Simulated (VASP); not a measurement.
# WS2 (l.a) in VASP: single point with LDA

Aim: the single point of WS2 (l.a) with LDA.

Everything below comes from runs of VASP 6.6.1. Logs are shortened: lines on timing, memory, paths and dates and some standing lists are left out, and cuts for length are marked.

### Step 1. The cell of the first run

The cell holds a slab with vacuum, 3 atoms: a = 3.156 Å, b = 3.156 Å, c = 24.340 Å, α = 90.00°, β = 90.00°, γ = 120.00°.

### Step 2. Single point, LDA

INCAR

```
SYSTEM = WS2
ALGO = Normal
DIPOL = 0.5 0.5 0.372
EDIFF = 1E-6
ENCUT = 400
GGA = CA
GGA_COMPAT = .False.
IDIPOL = 3
ISIF = 2
ISMEAR = 0
LASPH = .True.
LCHARG = .False.
LDIPOL = .True.
LREAL = .False.
LWAVE = .False.
NBANDS = 20
NELM = 120
NELMDL = -8
PREC = Accurate
SIGMA = 0.04
```

KPOINTS

```
k-points
0
Gamma
  12 12 1
  0 0 0
```

POSCAR

```
WS2
1.0
    3.1555169384      0.0000000000      0.0000000000
   -1.5777584692      2.7327578307      0.0000000000
    0.0000000000      0.0000000000     24.3400000000
S W
2 1
Direct
    0.6666666667      0.3333333333      0.3085836271
    0.6666666667      0.3333333333      0.4359296786
    0.3333333333      0.6666666667      0.3722561074
```

Potentials or basis: VASP PAW LDA potentials, release 64 (S, W_sv).

Started as:

```
$ cat potpaw_LDA.64/S/POTCAR potpaw_LDA.64/W_sv/POTCAR > POTCAR
$ mpirun -np 1 vasp_std > vasp.out
```

OUTCAR:

```text
SYSTEM = WS2
   EDIFF = 1E-6
   ENCUT = 400
   GGA = CA
   ISIF = 2
   ISMEAR = 0
   LASPH = .True.
   LREAL = .False.
   NELM = 120
   NELMDL = -8
   PREC = Accurate

 ion  position               nearest neighbor table
   1  0.667  0.333  0.309-   3 2.39   3 2.39   3 2.39
   2  0.667  0.333  0.436-   3 2.39   3 2.39   3 2.39
   3  0.333  0.667  0.372-   1 2.39   1 2.39   1 2.39   2 2.39   2 2.39   2 2.39

  LATTYP: Found a hexagonal cell.
 ALAT       =     3.1555169384
 C/A-ratio  =     7.7134746779

  Lattice vectors:

 A1 = (   3.1555169384,   0.0000000000,   0.0000000000)
 A2 = (  -1.5777584692,   2.7327578307,   0.0000000000)
 A3 = (   0.0000000000,   0.0000000000,  24.3400000000)

Analysis of symmetry for initial positions (statically):
=====================================================================
 Subroutine PRICEL returns:
 Original cell was already a primitive cell.

 Routine SETGRP: Setting up the symmetry group for a
 hexagonal supercell.

 Subroutine GETGRP returns: Found 12 space group operations
 (whereof  6 operations were pure point group operations)
 out of a pool of 24 trial point group operations.

The static configuration has the point symmetry C_3v.
 The point group associated with its full space group is D_3h.

Analysis of symmetry for dynamics (positions and initial velocities):
=====================================================================
 Subroutine PRICEL returns:
 Original cell was already a primitive cell.

 Routine SETGRP: Setting up the symmetry group for a
 hexagonal supercell.

 Subroutine GETGRP returns: Found 12 space group operations
 (whereof  6 operations were pure point group operations)
 out of a pool of 24 trial point group operations.

The dynamic configuration has the point symmetry C_3v.
 The point group associated with its full space group is D_3h.

 Subroutine INISYM returns: Found 12 space group operations
 (whereof  6 operations are pure point group operations),
 and found     1 'primitive' translations

----------------------------------------------------------------------------------------

                                     Primitive cell

  volume of cell :     209.8902

  direct lattice vectors                    reciprocal lattice vectors
     3.155516938  0.000000000  0.000000000     0.316905287  0.182965353  0.000000000
    -1.577758469  2.732757831  0.000000000     0.000000000  0.365930705  0.000000000
     0.000000000  0.000000000 24.340000000     0.000000000  0.000000000  0.041084634

  length of vectors
     3.155516938  3.155516938 24.340000000     0.365930705  0.365930705  0.041084634

  position of ions in fractional coordinates (direct lattice)
     0.666666667  0.333333333  0.308583627
     0.666666667  0.333333333  0.435929679
     0.333333333  0.666666667  0.372256107

  ion indices of the primitive-cell ions
   primitive index   ion index
                 1           1
                 2           2
                 3           3

----------------------------------------------------------------------------------------

 KPOINTS: k-points

Automatic generation of k-mesh.
 Grid dimensions read from file:
 generate k-points for:   12   12    1

 Generating k-lattice:

  Cartesian coordinates                     Fractional coordinates (reciprocal lattice)
     0.026408774  0.015247113  0.000000000     0.083333333  0.000000000  0.000000000
     0.000000000  0.030494225  0.000000000     0.000000000  0.083333333  0.000000000
     0.000000000  0.000000000  0.041084634     0.000000000  0.000000000  1.000000000

  Length of vectors
     0.030494225  0.030494225  0.041084634

  Shift w.r.t. Gamma in fractional coordinates (k-lattice)
     0.000000000  0.000000000  0.000000000

 Subroutine IBZKPT returns following result:
 ===========================================

 Found     19 irreducible k-points:

 Following reciprocal coordinates:
            Coordinates               Weight
  0.000000  0.000000  0.000000      1.000000
  0.083333  0.000000  0.000000      6.000000
  0.166667  0.000000  0.000000      6.000000
  0.250000  0.000000  0.000000      6.000000
  0.333333  0.000000  0.000000      6.000000
  0.416667  0.000000  0.000000      6.000000
[... 11 lines left out ...]
  0.333333  0.250000  0.000000     12.000000
  0.333333  0.333333  0.000000      2.000000
   k-points           NKPTS =     19   k-points in BZ     NKDIM =     19   number of bands    NBANDS=     20
   number of dos      NEDOS =    301   number of ions     NIONS =      3
   total plane-waves  NPLWV =  92160
   dimension x,y,z NGX =    24 NGY =   24 NGZ =  160
   dimension x,y,z NGXF=    48 NGYF=   48 NGZF=  320
   ions per type =               2   1
   NGX,Y,Z   is equivalent  to a cutoff of  12.64, 12.64, 10.93 a.u.
   NGXF,Y,Z  is equivalent  to a cutoff of  25.29, 25.29, 21.86 a.u.
 SYSTEM =  WS2
   PREC   = accura    normal or accurate (medium, high low for compatibility)
   ISTART =      0    job   : 0-new  1-cont  2-samecut
   ICHARG =      2    charge: 1-file 2-atom 10-const
   ISPIN  =      1    spin polarized calculation?
   LNONCOLLINEAR =      F non collinear calculations
   LSORBIT =      F    spin-orbit coupling
   LASPH  =      T    aspherical Exc in radial PAW
   ENCUT  =  400.0 eV  29.40 Ry    5.42 a.u.   5.15  5.15 39.69*2*pi/ulx,y,z
   NELM   =    120;   NELMIN=  2; NELMDL= -8     # of ELM steps
   EDIFF  = 0.1E-05   stopping-criterion for ELM
   LREAL  =      F    real-space projection
   EDIFFG = 0.1E-04   stopping-criterion for IOM
   NSW    =      0    number of steps for IOM
   IBRION =     -1    ionic relax: 0-MD 1-quasi-New 2-CG
   NFREE  =      0    steps in history (QN), initial steepest desc. (CG)
   ISIF   =      2    stress and relaxation
   ISYM   =      2    0-nonsym 1-usesym 2-fastsym
   POTIM  = 0.5000    time-step for ionic-motion
   TEBEG  =    0.0;   TEEND  =   0.0 temperature during run
   PSTRESS=    0.0 pullay stress
   NELECT =      26.0000    total number of electrons
   NUPDOWN=      -1.0000    fix difference up-down
   EMIN   =  10.00;   EMAX   =-10.00  energy-range for DOS
   EFERMI =   0.00;   METHOD = LEGACY
   ISMEAR =     0;   SIGMA  =   0.04  broadening in eV -4-tet -1-fermi 0-gaus
   EFERMI_NEDOS =   21; number of points for ismear=-14 and -15
   IALGO  =     38    algorithm
   IMIX   =      4    mixing-type and parameters
     AMIX     =   0.40;   BMIX     =  1.00
     AMIX_MAG =   1.60;   BMIX_MAG =  1.00
  volume/ion in A,a.u.               =      69.96       472.14
  Fermi-wavevector in a.u.,A,eV,Ry     =   0.816085  1.542176  9.061400  0.665994
  Thomas-Fermi vector in A             =   1.926289
   LORBIT       =      0    0 simple, 1 ext, 2 COOP (PROOUT), +10 PAW based schemes
   GGA     = CA    functional components
   LHFCALC =     F    Hartree Fock is set to
   AEXX    =    0.0000 exact exchange contribution
   IVDW    =     0    specifies the selected vdW correction
   LEPSILON=     F    determine dielectric tensor
   LRPA    =     F    only Hartree local field effects (RPA)
 non-spin polarized calculation
 Gauss-broadening in eV      SIGMA  =   0.04
  energy-cutoff  :      400.00
  volume of cell :      209.89
 maximum number of plane-waves:      3839
 NGX is ok and might be reduce to    24
   NGX = 11   NGY = 11   NGZ = 79

 number of electron      25.9999995 magnetization

 dipolmoment           0.000000      0.000000     -0.000180 electrons x Angstroem

 Free energy of the ion-electron system (eV)
  ---------------------------------------------------
  ext. energy  EPLUGINS =         0.00000000
  ---------------------------------------------------
  free energy    TOTEN  =       -26.14415931 eV

  energy without entropy =      -26.14415931  energy(sigma->0) =      -26.14415931

 E-fermi :  -2.6095     XC(G=0):  -3.2650

 val. band max:       -2.7757444761   @ k =   0.3333   0.3333   0.0000
 cond. band min:      -0.9171909827   @ k =   0.3333   0.3333   0.0000
 fundamental gap:      1.8585534934
 Fermi energy:        -2.6095383894

 k-point     1 :       0.0000    0.0000    0.0000
  band No.  band energies     occupation
      1     -76.2455      2.00000
      2     -40.7843      2.00000
      3     -40.5980      2.00000
      4     -40.5980      2.00000
      5     -17.5792      2.00000
      6     -15.8276      2.00000
[... 12 lines left out ...]
     19       2.8322      0.00000
     20       3.0183      0.00000

 k-point     2 :       0.0833    0.0000    0.0000
  band No.  band energies     occupation
      1     -76.2441      2.00000
      2     -40.7796      2.00000
      3     -40.6239      2.00000
      4     -40.6040      2.00000
      5     -17.4587      2.00000
      6     -15.7861      2.00000
[... 12 lines left out ...]
     19       2.9710      0.00000
     20       3.3307      0.00000

 k-point     3 :       0.1667    0.0000    0.0000
  band No.  band energies     occupation
      1     -76.2405      2.00000
      2     -40.7668      2.00000
      3     -40.6942      2.00000
      4     -40.6203      2.00000
      5     -17.1158      2.00000
      6     -15.6682      2.00000
[... 12 lines left out ...]
     19       3.3711      0.00000
     20       3.9024      0.00000

 k-point     4 :       0.2500    0.0000    0.0000
  band No.  band energies     occupation
      1     -76.2356      2.00000
      2     -40.7889      2.00000
      3     -40.7492      2.00000
      4     -40.6425      2.00000
      5     -16.6061      2.00000
      6     -15.4951      2.00000
[... 314 lines left out ...]
 k-point    18 :       0.3333    0.2500    0.0000
  band No.  band energies     occupation
      1     -76.2238      2.00000
      2     -40.9093      2.00000
      3     -40.7960      2.00000
      4     -40.7073      2.00000
      5     -15.0991      2.00000
      6     -14.9610      2.00000
[... 12 lines left out ...]
     19       5.0943      0.00000
     20       6.3622      0.00000

 k-point    19 :       0.3333    0.3333    0.0000
  band No.  band energies     occupation
      1     -76.2232      2.00000
      2     -40.8799      2.00000
      3     -40.8411      2.00000
      4     -40.7050      2.00000
      5     -15.0000      2.00000
      6     -14.9173      2.00000
[... 12 lines left out ...]
     19       4.4014      0.00000
     20       6.5303      0.00000

------------------------ aborting loop because EDIFF is reached ----------------------------------------

 vacuum level on the upper side and lower side of the slab       (xc-potential included)        -0.010        -0.006

  FORCE on cell =-STRESS in cart. coord.  units (eV):
  Direction    XX          YY          ZZ          XY          YZ          ZX
  --------------------------------------------------------------------------------------
  -------------------------------------------------------------------------------------
  Total       -0.8347501     -0.8347501      0.0998355      0.0000000     -0.0000000      0.0000000
  in kB       -6.3719863     -6.3719863      0.7620850      0.0000000     -0.0000000      0.0000000
  external PRESSURE =      -3.9939625 kB  Pullay stress =       0.0000000 kB

 VOLUME and BASIS-vectors are now :
 -----------------------------------------------------------------------------
  energy-cutoff  :      400.00
  volume of cell :      209.89
      direct lattice vectors                 reciprocal lattice vectors
     3.155516938  0.000000000  0.000000000     0.316905287  0.182965353  0.000000000
    -1.577758469  2.732757831  0.000000000     0.000000000  0.365930705  0.000000000
     0.000000000  0.000000000 24.340000000     0.000000000  0.000000000  0.041084634

 POSITION                                       TOTAL-FORCE (eV/Angst)
 -----------------------------------------------------------------------------------
      1.57776      0.91092      7.51093         0.000000     -0.000000     -0.040653
      1.57776      0.91092     10.61053         0.000000     -0.000000      0.040653
     -0.00000      1.82184      9.06071        -0.000000      0.000000      0.000000
 -----------------------------------------------------------------------------------
    total drift:                               -0.000000      0.000000     -0.026989

  FREE ENERGIE OF THE ION-ELECTRON SYSTEM (eV)
  ---------------------------------------------------
  free  energy   TOTEN  =       -26.1441593059 eV

  energy  without entropy=      -26.1441593059  energy(sigma->0) =      -26.14415931

 vacuum level on the upper side and lower side of the slab         3.191         3.194
```

Run time: 2.8 min. Hardware: 1 thread of AMD EPYC 7R13, shared host; peak memory 0.22 GiB.

Results:

| Item | Value |
| --- | --- |
| Free energy | -26.1442 eV |
| Largest force | 0.041 eV/Å |
| Band gap on the k mesh | 1.86 eV, direct |

Forces on the atoms (eV/Å):
```
S    0.000  0.000 -0.041
S    0.000  0.000  0.041
W    0.000  0.000  0.000
```

Caveat: spin-orbit coupling is left out, which moves the levels of the heavy elements.
